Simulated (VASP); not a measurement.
A run of VASP 6.6.1 is set up as follows.

File INCAR:

```
SYSTEM = MgS
PREC     = Accurate       ! precision mode
ENCUT    = 600            ! plane-wave cutoff, eV
EDIFF    = 1E-8           ! SCF threshold, eV
ISMEAR   = 0              ! smearing method
SIGMA    = 0.01           ! smearing width, eV
LREAL    = .False.        ! projectors in reciprocal space
LASPH    = .True.         ! aspherical terms in the spheres
NELM     = 100            ! most SCF steps
ALGO     = Normal         ! electronic algorithm
ISIF     = 3              ! what is computed and relaxed
LWAVE    = .False.        ! write WAVECAR
LCHARG   = .True.         ! write CHGCAR
GGA      = PS             ! functional
IBRION   = 6              ! ionic algorithm
NFREE    = 2            
POTIM    = 0.015          ! step
NSW      = 1              ! ionic steps
```

File KPOINTS:

```
Automatic mesh
0
Gamma
  7 7 7
  0 0 0
```

Contents of POSCAR:

```
MgS
1.0
    0.0000000000      2.6016500000      2.6016500000
    2.6016500000      0.0000000000      2.6016500000
    2.6016500000      2.6016500000      0.0000000000
S Mg
1 1
Direct
    0.5000000000      0.5000000000      0.5000000000
    0.0000000000      0.0000000000      0.0000000000
```

Potentials or basis: VASP PAW PBE potentials, release 64 (S, Mg).

Command:

```console
$ cat potpaw_PBE.64/S/POTCAR potpaw_PBE.64/Mg/POTCAR > POTCAR
$ mpirun -np 1 vasp_std > vasp.out
```

(1) What does it give for the elastic constants C11, C12, C44?

(2) What does it give for the Voigt bulk modulus?

(3) What does it give for the highest phonon frequency at Γ, LO-TO splitting left out?

Results:

(1) 144, 40, 54 GPa.

(2) 75 GPa.

(3) 234 cm⁻¹.

On the elastic constants: the cell is under a tension of 1.1 GPa (a pressure of −1.1 GPa), the mean of the first three numbers on OUTCAR's first "in kB" line. With IBRION = 6, VASP's tables follow a convention in which the nine constants of the upper-left block (C11, C12, …, C33) lack the cell's pressure, while stability, moduli and sound speeds follow from the slopes of stress against strain, which include it. So 1.1 GPa was taken from those nine, and the others, such as C44, are unchanged. That makes C11 144 GPa in place of 145, and the Voigt bulk modulus 75 GPa in place of 76.

Caveat: the cell is under stress, which shifts elastic constants; the PAW data sets were made with another functional, which shifts forces and pressure a little.

Run time: the PBEsol elastic-constant run behind this (2 atoms in its input) took 6.3 min of wall time on one MPI rank of Intel Xeon Platinum 8375C (Ice Lake). The host was shared with other jobs, which can slow a run.
